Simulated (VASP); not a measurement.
# Cd16S15 (a cell with a defect): single point with PBE

System: Cd16S15 (a cell with a defect).

```
CELL_PARAMETERS angstrom
8.32778 0.00000 0.00000
-4.16389 7.21207 0.00000
0.00000 0.00000 13.53501
ATOMIC_POSITIONS crystal
Cd 0.31290 0.23295 0.24177
Cd 0.17717 0.31277 0.03182
Cd 0.32694 0.14652 0.74318
Cd 0.14757 0.30551 0.49325
Cd 0.37659 0.74780 0.21993
Cd 0.16979 0.83441 0.99853
Cd 0.32184 0.64377 0.76816
Cd 0.16149 0.79384 0.47966
Cd 0.85748 0.22690 0.25716
Cd 0.67009 0.33235 0.99859
Cd 0.84480 0.16867 0.75433
Cd 0.64263 0.30408 0.50140
Cd 0.84060 0.68963 0.25090
Cd 0.68507 0.84249 0.99325
Cd 0.85090 0.65954 0.74391
Cd 0.67272 0.81585 0.52342
S 0.31780 0.13784 0.42600
S 0.17723 0.48480 0.33122
S 0.33673 0.16382 0.92874
S 0.17100 0.32646 0.67722
S 0.17259 0.88414 0.18190
S 0.33415 0.64918 0.95728
S 0.18127 0.81246 0.66928
S 0.79636 0.12239 0.44234
S 0.65666 0.35534 0.18424
S 0.85933 0.18352 0.94059
S 0.66647 0.32255 0.68576
S 0.81434 0.64730 0.43716
S 0.71087 0.89235 0.17994
S 0.84170 0.66611 0.92894
S 0.66218 0.82154 0.70703
```

- Program: VASP 6.6.1
- Task: single point
- Functional: PBE
- Potentials or basis: VASP PAW PBE potentials, release 64 (Cd, S)
- Cutoff: 400 eV
- k mesh: 1 × 1 × 1
- Occupations: fermi-dirac, width 0.01 eV
- Spin: no spin polarisation

```json
{
  "Pressure": "1.2 GPa",
  "Largest force": "0.039 eV/Å",
  "Band gap on the k mesh": "1.67 eV"
}
```

Forces on the atoms (eV/Å):
```
Cd  -0.029  0.016 -0.015
Cd   0.003 -0.004  0.039
Cd   0.000 -0.009 -0.005
Cd   0.005 -0.001  0.007
Cd   0.000  0.000  0.000
Cd   0.007 -0.006 -0.005
Cd  -0.005  0.000  0.010
Cd   0.025 -0.018 -0.019
Cd   0.006  0.006 -0.016
Cd   0.000 -0.004 -0.006
Cd  -0.002  0.002 -0.002
Cd  -0.003  0.003 -0.005
Cd  -0.002  0.001 -0.002
Cd  -0.004 -0.003 -0.006
Cd   0.008  0.003 -0.013
Cd  -0.013 -0.014  0.001
S    0.001 -0.003 -0.011
S   -0.006  0.015  0.007
S    0.000  0.005  0.000
S    0.002  0.009  0.005
S   -0.001  0.013  0.012
S    0.000 -0.005  0.004
S    0.007  0.001 -0.005
S   -0.004  0.001 -0.014
S   -0.001 -0.012  0.008
S    0.006  0.010  0.003
S    0.000  0.001  0.007
S   -0.006 -0.013  0.003
S    0.013  0.012  0.001
S    0.001 -0.004  0.006
S   -0.007 -0.001  0.012
```

Stress tensor (GPa, compression positive):
```
 1.47  0.25  0.01
 0.25  1.92 -0.45
 0.01 -0.45  0.21
```

Levels at points of the mesh, in eV from the valence-band top:
```tsv
k point	band 139	band 140	band 141	band 142	band 143	band 144
(0.00, 0.00, 0.00)	-0.06	-0.02	0.00	1.67	2.15	2.62
```

It took 3 min on 1 thread of Intel Xeon 8481C, with other jobs on the host, peak memory 0.55 GiB.

Caveat: the k points lie up to 0.87 Å⁻¹ apart, too coarse for converged energies, forces and pressures.
